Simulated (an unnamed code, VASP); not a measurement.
## One calculation of TaRu2, two programs

```
CELL_PARAMETERS angstrom
4.63244 0.00000 0.00000
-2.31622 4.01181 0.00000
0.00000 0.00000 2.68434
ATOMIC_POSITIONS crystal
Ta 0.00000 0.00000 0.50000
Ru 0.33333 0.66667 0.50000
Ru 0.66667 0.33333 0.50000
```

Alike in both runs: functional PBE; k mesh 6 × 6 × 6; occupations gaussian, width 0.1 eV; no spin polarisation.

The unnamed code relaxed the structure, and its values are those at the end. VASP's run is a single point on that final structure, the one shown.

```csv
,VASP,unnamed code
version,VASP 6.6.1,unnamed code
potentials or method,"VASP PAW PBE potentials, release 64 (Ta_pv, Ru_pv)","scalar-relativistic, plane waves, PAW"
plane-wave cutoff (eV),520,420
valence electrons in the cell,39,45
```

VASP gave:

```
gap on the k mesh at the Fermi level (eV) : none
pressure (GPa)                            : 0.1
```

What did the unnamed code give for the same quantities?

gap on the k mesh at the Fermi level (eV): none; pressure (GPa): 0.0.

A gap of «none» marks a metal or a gap that the smearing closes. With one functional, cell and mesh, what is left measures potentials, basis and numerics. VASP's potentials hold 39 valence electrons a cell and the unnamed code's 45, so a difference there can come from the potentials and not from the codes.

The k mesh is coarse, so the values compare programs but aren't converged. Spin-orbit coupling is off throughout.

Run times:

|  | unnamed code | VASP |
| --- | --- | --- |
| wall time | 63 s | not given |
| run on | 1 thread | 1 core |
| processor | Intel Xeon at 2.5 GHz (Skylake/Cascade Lake) | Intel Xeon 6975P-C (Granite Rapids) |
| launch command | `dft run input.yaml --threads 1 --pin off --max-ram 2560MiB --backend cpu --events-out ev --progress --plain --runs-dir out` | `mpirun -np 1 vasp_std > vasp.out` |

Each run was timed once on a host shared with other jobs, which can slow it. The unnamed code's time covers its whole relaxation, of 13 steps. The unnamed code was a development build. These times show the scale of the cost.
